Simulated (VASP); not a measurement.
Runs of VASP 6.6.1 on Ti. The structure is that of space group Fm-3m (No. 225), or close to it. The cells are those of the table. This isn't the form of Ti at room conditions, which is hcp.

```csv
task,cell,k mesh,cutoff (eV),gap on the mesh (eV),pressure (GPa)
single point,"a = 2.721 Å, angles 60.0°, 1 atom",18 × 18 × 18,520,none,(b)
relaxation of cell and atoms,"relaxed to 15 GPa from a = 2.798 Å, angles 60.0°, 1 atom",18 × 18 × 18,600,none,15.0
single point,"a = 2.882 Å, angles 60.0°, 1 atom",18 × 18 × 18,520,none,3.4
relaxation of cell and atoms,"relaxed to 30 GPa from a = 2.726 Å, angles 60.0°, 1 atom",18 × 18 × 18,600,none,30.0
single point,"a = 2.845 Å, angles 60.0°, 1 atom",18 × 18 × 18,520,none,8.5
single point,"a = 2.608 Å, angles 60.0°, 1 atom",20 × 20 × 20,520,none,(a)
relaxation of cell and atoms,"relaxed to 8 GPa from a = 2.844 Å, angles 60.0°, 1 atom",18 × 18 × 18,600,none,8.0
single point,"a = 2.934 Å, angles 60.0°, 1 atom",18 × 18 × 18,520,none,-2.6
```

Alike in all rows: level r2SCAN; potentials or basis VASP PAW PBE potentials, release 64 (Ti_sv); no spin polarisation; smearing gaussian 0.1 eV.

Question: Estimate the missing entries.

Answer: (a) 61.1; (b) 30.7.

Caveats: the PAW data sets were made with another functional, which shifts forces and pressure a little; the cell stands under pressure (at least some runs); the cell is relaxed towards a set pressure, so the run minimises the enthalpy, not the energy (at least some runs).

A gap of «none» marks levels without a gap at the run's occupations.

Wall time of the runs: r2SCAN single point (5 runs), 96 s to 1.9 min each; r2SCAN cell relaxation (3 runs), 3.9 to 4.9 min each. They ran on one MPI rank of Intel Xeon 6975P-C (Granite Rapids). Launch command: `mpirun -np 1 vasp_std > vasp.out`. Each time covers all that its run computed. The hosts were shared with other jobs.
